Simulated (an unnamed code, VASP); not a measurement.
## Two plane-wave programs on AlNi

The input INCAR:

```
SYSTEM = AlNi
PREC = Accurate
ENCUT = 520
EDIFF = 1E-6
ISMEAR = 0
SIGMA = 0.15
LREAL = .False.
LASPH = .True.
NELM = 80
ALGO = Fast
ISIF = 2
LWAVE = .False.
LCHARG = .False.
GGA = PE
NBANDS = 14
```

The input KPOINTS:

```
Automatic mesh
0
Gamma
  16 16 16
  0 0 0
```

POSCAR

```
AlNi
1.0
    2.1107312062     -2.1106962774      0.0000000000
    2.1107312062      2.1106962774      0.0000000000
    0.0000000000      0.0000000000      2.9778000000
Al Ni
1 1
Direct
    0.0000000000      0.0000000000      0.0000000000
    0.5000000000      0.5000000000      0.5000000000
```

Input for the unnamed code:

```yaml
crystal:
  lattice:
    - [2.1107312062, -2.1106962774, 0.0]
    - [2.1107312062, 2.1106962774, 0.0]
    - [0.0, 0.0, 2.9778]
  atoms:
    - { symbol: Al, position: [0.0, 0.0, 0.0] }
    - { symbol: Ni, position: [0.5, 0.5, 0.5] }
basis:
  ecutwfc: 520.0
kpoints:
  mp_grid: { grid: [16, 16, 16] }
hamiltonian:
  xc: pbe
  pseudopotentials: { kind: paw, paw: { folder: soft_1 } }
scf:
  occupations: { method: gaussian, width: 0.15 }
output:
  forces: true
  stress: true
  eigenvalues: true
```

Alike in both runs: task single point; functional PBE; k mesh 16 × 16 × 16; occupations gaussian, width 0.15 eV; no spin polarisation.

|  | VASP | unnamed code |
| --- | --- | --- |
| version | VASP 6.6.1 | unnamed code |
| potentials or method | VASP PAW PBE potentials, release 64 (Al, Ni) | scalar-relativistic, plane waves, PAW |
| plane-wave cutoff (eV) | 520 | 520 |
| valence electrons in the cell | 13 | 21 |

The unnamed code gave:

```
gap on the k mesh at the Fermi level (eV)                     : none
pressure (GPa)                                                : -12.0
traceless stress, the component that is largest in VASP (GPa) : 0.09
```

Which values does VASP return?

gap on the k mesh at the Fermi level (eV): none; pressure (GPa): -11.2; traceless stress, the component that is largest in VASP (GPa): 0.09.

A gap of «none» marks a metal or a gap that the smearing closes. With one functional, cell and mesh, what is left measures potentials, basis and numerics. VASP's potentials hold 13 valence electrons a cell and the unnamed code's 21, so a difference there can come from the potentials and not from the codes. The unnamed code's warnings: near symmetry operations not taken.

Cost of the runs:

|  | unnamed code | VASP |
| --- | --- | --- |
| wall time | 23 s | not given |
| run on | 2 threads | 1 core |
| processor | Arm Neoverse N1 | Intel Xeon 6975P-C |
| launch command | `dft run input.yaml --threads 2 --pin off --max-ram 4096MiB --backend cpu --events-out ev --progress --plain --runs-dir out` | `mpirun -np 1 vasp_std > vasp.out` |

Each run was timed once on a host shared with other jobs, which can slow it. A time includes anything else that the run computed. The unnamed code was a development build. These times show the scale of the cost.
